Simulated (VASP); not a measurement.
Write the native input for VASP 6.6.1 that does the following.

| Quantity | Value |
| --- | --- |
| Task | single point |
| Functional | PBE-based global hybrid with 5 % exact exchange |
| Potentials or basis | VASP PAW PBE potentials, release 64 (Pb_d, O) |
| Cutoff | 520 eV |
| k mesh | 4 × 4 × 6 |
| Occupations | gaussian, width 0.05 eV |
| Spin | no spin polarisation |
| Dipole correction | no |
| Grid for exact exchange (PRECFOCK) | Fast |
| Share of exact exchange | 0.05 |
| Further INCAR settings | ALGO = Normal; EDIFF = 1e-07; NBANDS = 35 |

Crystal: PbO2.

```
CELL_PARAMETERS angstrom
4.93117 0.00000 0.00000
0.00000 4.93117 0.00000
0.00000 0.00000 3.42450
ATOMIC_POSITIONS crystal
Pb 0.00000 0.00000 0.00000
Pb 0.50000 0.50000 0.50000
O 0.30703 0.30703 0.00000
O 0.80703 0.19297 0.50000
O 0.19297 0.80703 0.50000
O 0.69297 0.69297 0.00000
```

One way to write it, as run:

POSCAR

```
PbO2
1.0
    4.9311692481      0.0000000000      0.0000000000
    0.0000000000      4.9311692481      0.0000000000
    0.0000000000      0.0000000000      3.4244993807
Pb O
2 4
Direct
    0.0000000000      0.0000000000      0.0000000000
    0.5000000000      0.5000000000      0.5000000000
    0.3070318429      0.3070318429      0.0000000000
    0.8070318429      0.1929681571      0.5000000000
    0.1929681571      0.8070318429      0.5000000000
    0.6929681571      0.6929681571      0.0000000000
```

INCAR.step1

```
SYSTEM = PbO2
  ALGO = Normal
  EDIFF = 1E-5
  ENCUT = 520
  GGA = PE
  ISIF = 2
  ISMEAR = 0
  KPAR = 4
  LASPH = .TRUE.
  LCHARG = .FALSE.
  LREAL = .FALSE.
  LWAVE = .TRUE.
  NBANDS = 35
  NELM = 100
  PREC = Accurate
  SIGMA = 0.05
```

INCAR.step2

```
SYSTEM = PbO2
  AEXX = 0.05
  ALGO = Normal
  EDIFF = 1E-7
  ENCUT = 520
  GGA = PE
  ISIF = 2
  ISMEAR = 0
  ISTART = 1
  KPAR = 4
  LASPH = .TRUE.
  LCHARG = .FALSE.
  LHFCALC = .TRUE.
  LREAL = .FALSE.
  LWAVE = .FALSE.
  NBANDS = 35
  NELM = 100
  PREC = Accurate
  PRECFOCK = Fast
  SIGMA = 0.05
```

KPOINTS

```
k-points
0
G
  4 4 6
  0 0 0
```

Potentials or basis: VASP PAW PBE potentials, release 64 (Pb_d, O).

Launch:

```sh
$ cat potpaw_PBE.64/Pb_d/POTCAR potpaw_PBE.64/O/POTCAR > POTCAR
$ cp INCAR.step1 INCAR
$ mpirun -np 4 vasp_std > vasp.out
$ cp INCAR.step2 INCAR
$ mpirun -np 4 vasp_std > vasp.out
```

It gave:

```
Pressure               : 6.8 GPa
Band gap on the k mesh : 0.24 eV (least direct gap 0.72 eV)
```

Caveat: the cell stands under pressure; the PAW data sets were made with another functional, which shifts forces and pressure a little; spin-orbit coupling is left out, which moves the levels of the heavy elements.

It took 44 min on 4 MPI ranks on Intel(R) Xeon(R) Platinum 8175M CPU @ 2.50GHz (Skylake/Cascade Lake), with other jobs on the host, peak memory 0.27 GiB a rank.
